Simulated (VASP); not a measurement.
# TiSi2 (Fddd) in VASP: further runs

Runs on TiSi2. Level: PBE. Tasks: single point.

Program: VASP 6.6.1. These are calculated values, not measurements. Logs are shortened: lines on timing, memory, paths and dates and some standing lists are left out, and cuts for length are marked.

### Step 1. The cell of the first run

Symmetry: Fddd, No. 70, orthorhombic system. The conventional cell has a = 4.678 Å, b = 8.071 Å, c = 8.523 Å, α = 90.00°, β = 90.00°, γ = 90.00°. Within 3.3 Å of Ti (site symmetry 222) lie 10 Si at 2.52 to 2.70 Å and 4 Ti at 3.16 Å. Si (site symmetry 2) has 5 Ti at 2.52 to 2.70 Å and 9 Si at 2.52 to 3.16 Å within 3.3 Å.

### Step 2. Single point, PBE (equal xx and yy strain of -2 %)

INCAR reads:

```
SYSTEM = TiSi2
ALGO = Normal ; EDIFF = 1E-6
ENCUT = 520 ; GGA = PE
ISIF = 2 ; ISMEAR = -1
LASPH = .TRUE. ; LCHARG = .FALSE.
LREAL = .FALSE. ; LWAVE = .FALSE.
NBANDS = 29 ; NELM = 60
PREC = Accurate ; SIGMA = 0.08
```

KPOINTS reads:

```
k-points
0
G
  8 8 8
  0 0 0
```

POSCAR reads:

```
TiSi2
1.0
    0.0000000000      4.0356400000      4.2615000000
    2.3387700000      0.0000000000      4.2615000000
    2.3387700000      4.0356400000      0.0000000000
Ti Si
2 4
Direct
    0.7500000000      0.7500000000      0.7500000000
    0.5000000000      0.5000000000      0.5000000000
    0.0830000000      0.4170000000      0.0830000000
    0.4170000000      0.0830000000      0.4170000000
    0.1670000000      0.8330000000      0.1670000000
    0.8330000000      0.1670000000      0.8330000000
```

Potentials or basis: VASP PAW PBE potentials, release 64 (Ti_sv, Si).

The run is started by

```bash
cat potpaw_PBE.64/Ti_sv/POTCAR potpaw_PBE.64/Si/POTCAR > POTCAR
mpirun -np 1 vasp_std > vasp.out
```

OUTCAR:

```text
SYSTEM = TiSi2
   EDIFF = 1E-6
   ENCUT = 520
   GGA = PE
   ISIF = 2
   ISMEAR = -1
   LASPH = .TRUE.
   LREAL = .FALSE.
   NELM = 60
   PREC = Accurate

 ion  position               nearest neighbor table
   1  0.750  0.750  0.750-   6 2.52   5 2.52   6 2.52   5 2.52   3 2.69   4 2.69   4 2.70   4 2.70
                             3 2.70   3 2.70
   2  0.500  0.500  0.500-   3 2.52   4 2.52   3 2.52   4 2.52   5 2.69   6 2.69   5 2.70   5 2.70
                             6 2.70   6 2.70
   3  0.083  0.417  0.083-   2 2.52   2 2.52   5 2.52   5 2.52   1 2.69   4 2.70   4 2.70   4 2.70
                             1 2.70   1 2.70
   4  0.417  0.083  0.417-   2 2.52   2 2.52   6 2.52   6 2.52   1 2.69   3 2.70   3 2.70   3 2.70
                             1 2.70   1 2.70
   5  0.167  0.833  0.167-   1 2.52   1 2.52   3 2.52   3 2.52   2 2.69   6 2.70   6 2.70   6 2.70
                             2 2.70   2 2.70
   6  0.833  0.167  0.833-   1 2.52   1 2.52   4 2.52   4 2.52   2 2.69   5 2.70   5 2.70   5 2.70
                             2 2.70   2 2.70

  LATTYP: Found a face centered orthorhombic cell.
 ALAT       =     4.6775400000
 B/A-ratio  =     1.7255394930
 C/A-ratio  =     1.8221116228

  Lattice vectors:

 A1 = (   0.0000000000,   4.0356400000,   4.2615000000)
 A2 = (   2.3387700000,   0.0000000000,   4.2615000000)
 A3 = (   2.3387700000,   4.0356400000,   0.0000000000)

Analysis of symmetry for initial positions (statically):
=====================================================================
 Subroutine PRICEL returns:
 Original cell was already a primitive cell.

 Routine SETGRP: Setting up the symmetry group for a
 face centered orthorhombic supercell.

 Subroutine GETGRP returns: Found  8 space group operations
 (whereof  4 operations were pure point group operations)
 out of a pool of  8 trial point group operations.

The static configuration has the point symmetry D_2 .
 The point group associated with its full space group is D_2h.

Analysis of symmetry for dynamics (positions and initial velocities):
=====================================================================
 Subroutine PRICEL returns:
 Original cell was already a primitive cell.

 Routine SETGRP: Setting up the symmetry group for a
 face centered orthorhombic supercell.

 Subroutine GETGRP returns: Found  8 space group operations
 (whereof  4 operations were pure point group operations)
 out of a pool of  8 trial point group operations.

The dynamic configuration has the point symmetry D_2 .
 The point group associated with its full space group is D_2h.

 Subroutine INISYM returns: Found  8 space group operations
 (whereof  4 operations are pure point group operations),
 and found     1 'primitive' translations

----------------------------------------------------------------------------------------

                                     Primitive cell

  volume of cell :      80.4438

  direct lattice vectors                    reciprocal lattice vectors
     0.000000000  4.035640000  4.261500000    -0.213787589  0.123896086  0.117329579
     2.338770000  0.000000000  4.261500000     0.213787589 -0.123896086  0.117329579
     2.338770000  4.035640000  0.000000000     0.213787589  0.123896086 -0.117329579

  length of vectors
     5.869137284  4.861093227  4.664357975     0.273535379  0.273535379  0.273535379

  position of ions in fractional coordinates (direct lattice)
     0.750000000  0.750000000  0.750000000
     0.500000000  0.500000000  0.500000000
     0.083000000  0.417000000  0.083000000
     0.417000000  0.083000000  0.417000000
     0.167000000  0.833000000  0.167000000
     0.833000000  0.167000000  0.833000000

  ion indices of the primitive-cell ions
   primitive index   ion index
                 1           1
                 2           2
                 3           3
                 4           4
                 5           5
                 6           6

----------------------------------------------------------------------------------------

 KPOINTS: k-points

Automatic generation of k-mesh.
 Grid dimensions read from file:
 generate k-points for:    8    8    8

 Generating k-lattice:

  Cartesian coordinates                     Fractional coordinates (reciprocal lattice)
    -0.026723449  0.015487011  0.014666197     0.125000000 -0.000000000  0.000000000
     0.026723449 -0.015487011  0.014666197    -0.000000000  0.125000000  0.000000000
     0.026723449  0.015487011 -0.014666197     0.000000000  0.000000000  0.125000000

  Length of vectors
     0.034191922  0.034191922  0.034191922

  Shift w.r.t. Gamma in fractional coordinates (k-lattice)
     0.000000000  0.000000000  0.000000000

 Subroutine IBZKPT returns following result:
 ===========================================

 Found     95 irreducible k-points:

 Following reciprocal coordinates:
            Coordinates               Weight
  0.000000  0.000000  0.000000      1.000000
[... 32 lines left out ...]
   NFREE  =      0    steps in history (QN), initial steepest desc. (CG)
   ISIF   =      2    stress and relaxation
   ISYM   =      2    0-nonsym 1-usesym 2-fastsym
   POTIM  = 0.5000    time-step for ionic-motion
   TEBEG  =    0.0;   TEEND  =   0.0 temperature during run
   PSTRESS=    0.0 pullay stress
   NELECT =      40.0000    total number of electrons
   NUPDOWN=      -1.0000    fix difference up-down
   EMIN   =  10.00;   EMAX   =-10.00  energy-range for DOS
   EFERMI =   0.00;   METHOD = LEGACY
   ISMEAR =    -1;   SIGMA  =   0.08  broadening in eV -4-tet -1-fermi 0-gaus
   EFERMI_NEDOS =   21; number of points for ismear=-14 and -15
   IALGO  =     38    algorithm
   IMIX   =      4    mixing-type and parameters
     AMIX     =   0.40;   BMIX     =  1.00
     AMIX_MAG =   1.60;   BMIX_MAG =  1.00
  volume/ion in A,a.u.               =      13.41        90.48
  Fermi-wavevector in a.u.,A,eV,Ry     =   1.296972  2.450922 22.886864  1.682137
  Thomas-Fermi vector in A             =   2.428394
   LORBIT       =      0    0 simple, 1 ext, 2 COOP (PROOUT), +10 PAW based schemes
   GGA     = PE    functional components
   LHFCALC =     F    Hartree Fock is set to
   AEXX    =    0.0000 exact exchange contribution
   IVDW    =     0    specifies the selected vdW correction
   LEPSILON=     F    determine dielectric tensor
   LRPA    =     F    only Hartree local field effects (RPA)
 non-spin polarized calculation
  energy-cutoff  :      520.00
  volume of cell :       80.44
 maximum number of plane-waves:      2186
 NGX is ok and might be reduce to    48

 number of electron      40.0000002 magnetization

 Free energy of the ion-electron system (eV)
  ---------------------------------------------------
  ext. energy  EPLUGINS =         0.00000000
  ---------------------------------------------------
  free energy    TOTEN  =       -40.57581655 eV

  energy without entropy =      -40.53263226  energy(sigma->0) =      -40.55422440

 E-fermi :  10.7362     XC(G=0): -11.9271

 val. band max:       10.7289950305   @ k =  -0.1250   0.1250   0.2500
 cond. band min:      10.7428647614   @ k =  -0.1250   0.1250   0.1250
 fundamental gap:      0.0138697310
 Fermi energy:        10.7362385852

 k-point     1 :       0.0000    0.0000    0.0000
  band No.  band energies     occupation
      1     -45.4025      2.00000
      2     -45.3686      2.00000
      3     -21.8339      2.00000
      4     -21.7831      2.00000
      5     -21.7045      2.00000
      6     -21.6886      2.00000
[... 21 lines left out ...]
     28      14.6268      0.00000
     29      14.7561      0.00000

 k-point     2 :       0.1250    0.0000    0.0000
  band No.  band energies     occupation
      1     -45.4015      2.00000
      2     -45.3696      2.00000
      3     -21.8324      2.00000
      4     -21.7836      2.00000
      5     -21.7109      2.00000
      6     -21.6889      2.00000
[... 21 lines left out ...]
     28      14.6101      0.00000
     29      14.8109      0.00000

 k-point     3 :       0.2500    0.0000    0.0000
  band No.  band energies     occupation
      1     -45.3988      2.00000
      2     -45.3721      2.00000
      3     -21.8297      2.00000
      4     -21.7836      2.00000
      5     -21.7256      2.00000
      6     -21.6882      2.00000
[... 638 lines left out ...]
      5     -21.7321      2.00000
      6     -21.6855      2.00000
[... 21 lines left out ...]
     28      14.6285      0.00000
     29      15.0647      0.00000

 k-point    24 :       0.3750    0.0000    0.1250
  band No.  band energies     occupation
      1     -45.3957      2.00000
      2     -45.3751      2.00000
      3     -21.8260      2.00000
      4     -21.7699      2.00000
      5     -21.7485      2.00000
      6     -21.6846      2.00000
[... 21 lines left out ...]
     28      14.8063      0.00000
     29      15.2232      0.00000

 [... further k-points ...]
[... 5 lines left out ...]
  --------------------------------------------------------------------------------------
  -------------------------------------------------------------------------------------
  Total        5.5674637      5.0854763      2.1610328      0.0000000      0.0000000      0.0000000
  in kB      110.8857027    101.2860873     43.0407184      0.0000000      0.0000000      0.0000000
  external PRESSURE =      85.0708362 kB  Pullay stress =       0.0000000 kB

 VOLUME and BASIS-vectors are now :
 -----------------------------------------------------------------------------
  energy-cutoff  :      520.00
  volume of cell :       80.44
      direct lattice vectors                 reciprocal lattice vectors
     0.000000000  4.035640000  4.261500000    -0.213787589  0.123896086  0.117329579
     2.338770000  0.000000000  4.261500000     0.213787589 -0.123896086  0.117329579
     2.338770000  4.035640000  0.000000000     0.213787589  0.123896086 -0.117329579

 POSITION                                       TOTAL-FORCE (eV/Angst)
 -----------------------------------------------------------------------------------
      3.50815      6.05346      6.39225        -0.000000      0.000000      0.000000
      2.33877      4.03564      4.26150         0.000000      0.000000      0.000000
      1.16938      0.66992      2.13075         0.000000      0.246247     -0.000000
      1.16938      3.36572      2.13075         0.000000     -0.246247     -0.000000
      2.33877      1.34790      4.26150         0.000000     -0.246247      0.000000
      2.33877      6.72338      4.26150         0.000000      0.246247      0.000000
 -----------------------------------------------------------------------------------
    total drift:                               -0.000000     -0.000000      0.000000

  FREE ENERGIE OF THE ION-ELECTRON SYSTEM (eV)
  ---------------------------------------------------
  free  energy   TOTEN  =       -40.5758165464 eV

  energy  without entropy=      -40.5326322635  energy(sigma->0) =      -40.55422440
```

Run time: 5.5 min. Hardware: 1 thread of Intel Xeon Platinum 8488C (Sapphire Rapids), shared host; peak memory 0.35 GiB.

What came out:

```yaml
Free_energy: -40.5758 eV
Pressure: 8.5 GPa
Largest_force: 0.246 eV/Å
Band_gap_on_the_k_mesh: zero (bands 20 and 21 overlap by 1.91 eV)
```

Forces on the atoms (eV/Å):
```
Ti   0.000  0.000  0.000
Ti   0.000  0.000  0.000
Si   0.000  0.246  0.000
Si   0.000 -0.246  0.000
Si   0.000 -0.246  0.000
Si   0.000  0.246  0.000
```

Stress tensor (GPa, compression positive):
```
11.09  0.00  0.00
 0.00 10.13  0.00
 0.00  0.00  4.30
```

Caveat: the cell differs from its parent crystal (equal xx and yy strain of -2 %); the stress differs along the axes, from 4 to 11 GPa.

### Step 3. Single point, PBE (equal xx and yy strain of +1 %)

INCAR reads:

```
SYSTEM = TiSi2
  ALGO = Normal
  EDIFF = 1E-6
  ENCUT = 520
  GGA = PE
  ISIF = 2
  ISMEAR = -1
  LASPH = .True.
  LCHARG = .True.
  LELF = .True.
  LREAL = .False.
  LVHAR = .True.
  LWAVE = .False.
  NBANDS = 29
  NELM = 80
  PREC = Accurate
  SIGMA = 0.08
```

KPOINTS reads:

```
k-points
0
Gamma
  8 8 8
  0 0 0
```

Changes to POSCAR since step 2:

```diff
@@ -2,5 +2,5 @@
 1.0
-    0.0000000000      4.0356400000      4.2615000000
-    2.3387700000      0.0000000000      4.2615000000
-    2.3387700000      4.0356400000      0.0000000000
+    0.0000000000      4.1591800000      4.2615000000
+    2.4103650000      0.0000000000      4.2615000000
+    2.4103650000      4.1591800000      0.0000000000
 Ti Si
```

Potentials or basis: VASP PAW PBE potentials, release 64 (Ti_sv, Si).

The run is started by

```bash
cat potpaw_PBE.64/Ti_sv/POTCAR potpaw_PBE.64/Si/POTCAR > POTCAR
mpirun -np 1 vasp_std > vasp.out
```

Run time: 5.6 min. Hardware: 1 thread of Intel Xeon Platinum 8488C (Sapphire Rapids), shared host; peak memory 0.36 GiB.

It converged, with:

```
Free energy            : -40.7147 eV
Pressure               : -0.3 GPa
Largest force          : 0.182 eV/Å
Band gap on the k mesh : zero (bands 20 and 21 overlap by 1.81 eV)
```

Forces on the atoms (eV/Å):
```
Ti   0.000  0.000  0.000
Ti   0.000  0.000  0.000
Si   0.000  0.182  0.000
Si   0.000 -0.182  0.000
Si   0.000 -0.182  0.000
Si   0.000  0.182  0.000
```

Stress tensor (GPa, compression positive):
```
-0.54  0.00  0.00
 0.00 -1.50  0.00
 0.00  0.00  1.06
```

Levels at points of the mesh, in eV from the Fermi level:
| k point | band 17 | band 18 | band 19 | band 20 | band 21 | band 22 | band 23 | band 24 |
| --- | --- | --- | --- | --- | --- | --- | --- | --- |
| (0.00, 0.00, 0.00) | -2.17 | -1.99 | -1.75 | -1.52 | -0.91 | 1.99 | 3.08 | 3.20 |
| (0.50, 0.00, 0.00) | -1.92 | -1.09 | -0.04 | 0.17 | 0.99 | 1.35 | 1.76 | 2.18 |
| (0.50, 0.50, 0.00) | -1.63 | -1.63 | -1.01 | -1.01 | 0.87 | 0.87 | 3.13 | 3.13 |
| (0.50, 0.00, 0.50) | -2.36 | -2.36 | -0.86 | -0.86 | 1.22 | 1.22 | 3.21 | 3.21 |
| (0.00, 0.50, 0.50) | -1.24 | -1.24 | -0.67 | -0.67 | 0.95 | 0.95 | 2.24 | 2.24 |

Caveat: the cell differs from its parent crystal (equal xx and yy strain of +1 %).

### Step 4. Single point, PBE (zz strain of -3 %)

INCAR reads:

```
ALGO = Normal
EDIFF = 1E-6
ENCUT = 520
GGA = PE
ISIF = 2
ISMEAR = -1
LASPH = True
LCHARG = False
LREAL = False
LWAVE = False
NBANDS = 29
NELM = 60
PREC = Accurate
SIGMA = 0.08
```

KPOINTS reads:

```
k-points
0
Gamma
  8 8 8
```

Changes to POSCAR since step 3:

```diff
@@ -2,5 +2,5 @@
 1.0
-    0.0000000000      4.1591800000      4.2615000000
-    2.4103650000      0.0000000000      4.2615000000
-    2.4103650000      4.1591800000      0.0000000000
+    0.0000000000      4.1180000000      4.1336550000
+    2.3865000000      0.0000000000      4.1336550000
+    2.3865000000      4.1180000000      0.0000000000
 Ti Si
```

The run is started by

```bash
cat potpaw_PBE.64/Ti_sv/POTCAR potpaw_PBE.64/Si/POTCAR > POTCAR
mpirun -np 1 vasp_std > vasp.out
```

Run time: 3.9 min. Hardware: 1 thread of Intel Xeon Platinum 8259CL at 2.50GHz (Skylake/Cascade Lake), shared host; peak memory 0.35 GiB.

Results (log left out):

- Free energy: -40.5638 eV
- Pressure: 8.4 GPa
- Largest force: 0.171 eV/Å
- Band gap on the k mesh: zero (bands 20 and 21 overlap by 1.90 eV)

Forces in eV/Å, atoms in the order of the input:
```
Ti   0.000  0.000  0.000
Ti   0.000  0.000  0.000
Si   0.000  0.171  0.000
Si   0.000 -0.171  0.000
Si   0.000 -0.171  0.000
Si   0.000  0.171  0.000
```

Stress tensor (GPa, compression positive):
```
 5.71  0.00  0.00
 0.00  2.68  0.00
 0.00  0.00 16.83
```

Levels at points of the mesh, in eV from the Fermi level:
```csv
k point,band 16,band 17,band 18,band 19,band 20,band 21,band 22,band 23,band 24,band 25
"(0.00, 0.00, 0.00)",-2.38,-2.18,-2.10,-1.84,-1.61,-0.95,2.19,3.18,3.46,3.66
"(0.50, 0.00, 0.00)",-2.43,-1.93,-1.21,-0.06,0.18,1.04,1.50,1.94,2.29,2.72
"(0.50, 0.50, 0.00)",-2.96,-1.70,-1.70,-1.07,-1.07,1.10,1.10,3.32,3.32,3.58
"(0.50, 0.00, 0.50)",-2.38,-2.24,-2.24,-0.95,-0.95,1.28,1.28,3.59,3.59,3.59
"(0.00, 0.50, 0.50)",-1.27,-1.25,-1.25,-0.75,-0.75,1.08,1.08,2.49,2.49,3.27
```

Caveat: the cell differs from its parent crystal (zz strain of -3 %); the stress differs along the axes, from 3 to 17 GPa.

### Step 5. Single point, PBE (zz strain of -1 %)

INCAR reads:

```
  PREC = Accurate
  ENCUT = 520
  EDIFF = 1E-7
  ISMEAR = -1
  SIGMA = 0.08
  LREAL = False
  LASPH = True
  NELM = 80
  ALGO = Normal
  ISIF = 2
  LWAVE = False
  LCHARG = False
  GGA = PE
  NBANDS = 29
```

KPOINTS reads:

```
regular mesh
0
Gamma
  8 8 8
```

Changes to POSCAR since step 4:

```diff
@@ -2,4 +2,4 @@
 1.0
-    0.0000000000      4.1180000000      4.1336550000
-    2.3865000000      0.0000000000      4.1336550000
+    0.0000000000      4.1180000000      4.2188850000
+    2.3865000000      0.0000000000      4.2188850000
     2.3865000000      4.1180000000      0.0000000000
```

The run is started by

```bash
cat potpaw_PBE.64/Ti_sv/POTCAR potpaw_PBE.64/Si/POTCAR > POTCAR
mpirun -np 1 vasp_std > vasp.out
```

It took 4.7 min on 1 thread of Intel Xeon Platinum 8259CL at 2.50GHz (Skylake/Cascade Lake), shared host; peak memory 0.36 GiB.

It converged, with:

```yaml
Free_energy: -40.6851 eV
Pressure: 4.1 GPa
Largest_force: 0.192 eV/Å
Band_gap_on_the_k_mesh: zero (bands 20 and 21 overlap by 1.87 eV)
```

Forces in eV/Å, atoms in the order of the input:
```
Ti   0.000  0.000  0.000
Ti   0.000  0.000  0.000
Si   0.000  0.192  0.000
Si   0.000 -0.192  0.000
Si   0.000 -0.192  0.000
Si   0.000  0.192  0.000
```

Stress tensor (GPa, compression positive):
```
3.73 0.00 0.00
0.00 2.14 0.00
0.00 0.00 6.58
```

Levels at points of the mesh, in eV from the Fermi level:
| k point | band 16 | band 17 | band 18 | band 19 | band 20 | band 21 | band 22 | band 23 | band 24 | band 25 |
| --- | --- | --- | --- | --- | --- | --- | --- | --- | --- | --- |
| (0.00, 0.00, 0.00) | -2.56 | -2.23 | -2.00 | -1.76 | -1.54 | -0.94 | 2.07 | 3.19 | 3.42 | 3.43 |
| (0.50, 0.00, 0.00) | -2.48 | -1.97 | -1.13 | -0.05 | 0.17 | 1.04 | 1.40 | 1.83 | 2.26 | 2.67 |
| (0.50, 0.50, 0.00) | -3.00 | -1.64 | -1.64 | -1.05 | -1.05 | 0.90 | 0.90 | 3.25 | 3.25 | 3.47 |
| (0.50, 0.00, 0.50) | -2.40 | -2.37 | -2.37 | -0.89 | -0.89 | 1.27 | 1.27 | 3.38 | 3.38 | 3.46 |
| (0.00, 0.50, 0.50) | -1.28 | -1.26 | -1.26 | -0.69 | -0.69 | 0.98 | 0.98 | 2.35 | 2.35 | 3.12 |

Caveat: the cell differs from its parent crystal (zz strain of -1 %); the cell stands under pressure.

### Step 6. Summary

| cell | gap on the mesh (eV) | pressure (GPa) | largest force (eV/Å) |
| --- | --- | --- | --- |
| a = 5.869, b = 4.861, c = 4.664 Å, angles 76.0, 53.5, 50.5°, 6 atoms | none | 8.5 | 0.25 |
| a = 5.955, b = 4.896, c = 4.807 Å, angles 75.7, 52.8, 51.5°, 6 atoms | none | -0.3 | 0.18 |
| a = 5.835, b = 4.773, c = 4.760 Å, angles 75.5, 52.4, 52.2°, 6 atoms | none | 8.4 | 0.17 |
| a = 5.895, b = 4.847, c = 4.760 Å, angles 75.7, 52.8, 51.5°, 6 atoms | none | 4.1 | 0.19 |

Alike in all rows: task single point; level PBE; potentials or basis VASP PAW PBE potentials, release 64 (Ti_sv, Si); no spin polarisation; k mesh 8 × 8 × 8; cutoff (eV) 520; smearing fermi-dirac 0.08 eV.

Caveats: the stress differs along the axes, from 4 to 11 GPa (at least some runs); the stress differs along the axes, from 3 to 17 GPa (at least some runs); the cell stands under pressure (at least some runs).

Total energies depend on the potentials used, so only differences within one code and one set of settings carry meaning.
